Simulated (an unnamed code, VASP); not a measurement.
# Two plane-wave programs on SiW3

The input INCAR:

```
SYSTEM = SiW3
PREC = Accurate ; ENCUT = 520
EDIFF = 1E-7 ; ISMEAR = 0
SIGMA = 0.15 ; LREAL = .False.
LASPH = .True. ; NELM = 80
ALGO = Fast ; ISIF = 2
LWAVE = .False. ; LCHARG = .True.
GGA = PE ; LELF = .True.
LVHAR = .True. ; NBANDS = 31
```

File KPOINTS:

```
Automatic mesh
0
Gamma
  14 14 14
  0 0 0
```

POSCAR

```
SiW3
1.0
   -2.6037661906      2.6167850216      2.6167850216
    2.6037661906     -2.5907473596      2.5907473596
    2.6037661906      2.5907473596     -2.5907473596
Si W
1 3
Direct
    0.0000000000      0.0000000000      0.0000000000
    0.5000000000      0.5000000000      0.0000000000
    0.5000000000      0.0000000000      0.5000000000
    0.0000000000      0.5000000000      0.5000000000
```

Input for the unnamed code:

```yaml
crystal:
  lattice:
    - [-2.6037661906, 2.6167850216, 2.6167850216]
    - [2.6037661906, -2.5907473596, 2.5907473596]
    - [2.6037661906, 2.5907473596, -2.5907473596]
  atoms:
    - { symbol: Si, position: [0.0, 0.0, 0.0] }
    - { symbol: W, position: [0.5, 0.5, 0.0] }
    - { symbol: W, position: [0.5, 0.0, 0.5] }
    - { symbol: W, position: [0.0, 0.5, 0.5] }
basis:
  ecutwfc: 420
kpoints:
  mp_grid: { grid: [14, 14, 14] }
hamiltonian:
  xc: pbe
scf:
  occupations: { method: gaussian, width: 0.15 }
output:
  forces: true
  stress: true
  eigenvalues: true
```

Change from the starting cell: strain +0.0100 x Voigt [0, 0, 0, 1, 0, 0], atoms carried along.

Alike in both runs: task single point; functional PBE; k mesh 14 × 14 × 14; occupations gaussian, width 0.15 eV; no spin polarisation.

|  | VASP | unnamed code |
| --- | --- | --- |
| version | VASP 6.6.1 | unnamed code |
| potentials or method | VASP PAW PBE potentials, release 64 (Si, W_sv) | scalar-relativistic, plane waves, PAW |
| plane-wave cutoff (eV) | 520 | 420 |
| valence electrons in the cell | 46 | 46 |

|  | VASP | unnamed code | unnamed code less VASP |
| --- | --- | --- | --- |
| gap on the k mesh at the Fermi level (eV) | none | none | - |
| pressure (GPa) | 0.4 | 0.0 | -0.34 |
| traceless stress, the component that is largest in VASP (GPa) | 0.93 | 0.93 | 0.000 |

A gap of «none» marks a metal or a gap that the smearing closes. The functional is the same, so the differences come from potentials, cutoffs and numerics.

Spin-orbit coupling is off throughout.

Run times:

- unnamed code: 33 s of wall time on 1 thread of an Intel Xeon Platinum 8259CL (Skylake/Cascade Lake), started by `dft run input.yaml --threads 1 --pin off --max-ram 2560MiB --backend cpu --events-out ev --progress --plain --runs-dir out`.

Each time is that of a single run on a host shared with other jobs, which can slow it. A run may also have computed things that aren't shown. The unnamed code was a development build. These times show the scale of the cost.
